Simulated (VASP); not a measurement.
RbPbO, 6 atoms in the cell. The structure is tetragonal, space group P4/nmm (No. 129). Conventional cell: a = 4.146 Å, b = 4.146 Å, c = 9.298 Å, α = 90.00°, β = 90.00°, γ = 90.00°. Within 3.2 Å of Pb (site symmetry 4mm) lie 4 O at 2.40 Å. O (site symmetry -4m2) has 4 Pb at 2.40 Å and 4 O at 2.93 Å within 3.2 Å. Within 4.5 Å of Rb (site symmetry 4mm) lie 5 Pb at 3.46 to 4.27 Å and 4 O at 3.69 Å and 8 Rb at 4.15 to 4.34 Å. 

```yaml
Program: VASP 6.6.1
Task: single point
Functional: PBE
Potentials_or_basis: VASP PAW PBE potentials, release 64 (Pb_d, O, Rb_sv)
Cutoff: 600 eV
k_mesh: 4 × 4 × 2
Occupations: gaussian, width 0.0288 eV
Spin: no spin polarisation
Dipole_correction: no
Further_INCAR_settings: ALGO = Normal; EDIFF = 1e-06; NBANDS = 38
```

Potentials or basis: VASP PAW PBE potentials, release 64 (Pb_d, O, Rb_sv).

Launch:

```bash
$ cat potpaw_PBE.64/Pb_d/POTCAR potpaw_PBE.64/O/POTCAR potpaw_PBE.64/Rb_sv/POTCAR > POTCAR
$ mpirun -np 1 vasp_std > vasp.out
```

Hardware: 1 thread of Intel Xeon 8481C (shared host).

Question: How long does it take, and how much memory?

Answer: Run time: 100 s on 1 thread of Intel Xeon 8481C, with other jobs on the host, peak memory 0.36 GiB. Counts: scf iterations 14, k points 12.
